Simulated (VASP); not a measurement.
B, 6 atoms in the cell. The structure is hexagonal, space group P6_3/mmc (No. 194). Conventional cell: a = 1.711 Å, b = 1.711 Å, c = 26.422 Å, α = 90.00°, β = 90.00°, γ = 120.00°. B (site symmetry 3m) has 6 B at 1.71 Å within 2.3 Å. Within 2.3 Å of B (site symmetry -6m2) lie 6 B at 1.71 Å. This isn't the form of B at room conditions, which is rhombohedral.

* Program: VASP 6.6.1
* Task: single point
* Functional: PBE
* Potentials or basis: VASP PAW PBE potentials, release 64 (B)
* Cutoff: 520 eV
* k mesh: 24 × 24 × 2
* Occupations: gaussian, width 0.1 eV
* Spin: no spin polarisation
* Dipole correction: no
* k mesh for the DOS: 36 × 36 × 3
* Occupations for the DOS: tetrahedron
* Further INCAR settings: ALGO = Normal; EDIFF = 1e-06; NBANDS = 18

Potentials or basis: VASP PAW PBE potentials, release 64 (B).

Run with:

```console
$ cat potpaw_PBE.64/B/POTCAR > POTCAR
$ cp INCAR.step1 INCAR
$ cp KPOINTS.step1 KPOINTS
$ mpirun -np 1 vasp_std > vasp.out
$ cp INCAR.step2 INCAR
$ cp KPOINTS.step2 KPOINTS
$ mpirun -np 1 vasp_std > vasp.out
```

Hardware: 1 thread of Intel Xeon 8259CL, on a shared host.

Q: Estimate the wall time of this run.

A: It took 7.4 min on 1 thread of Intel Xeon 8259CL (shared host), peak memory 0.32 GiB. Counts: k points 254.
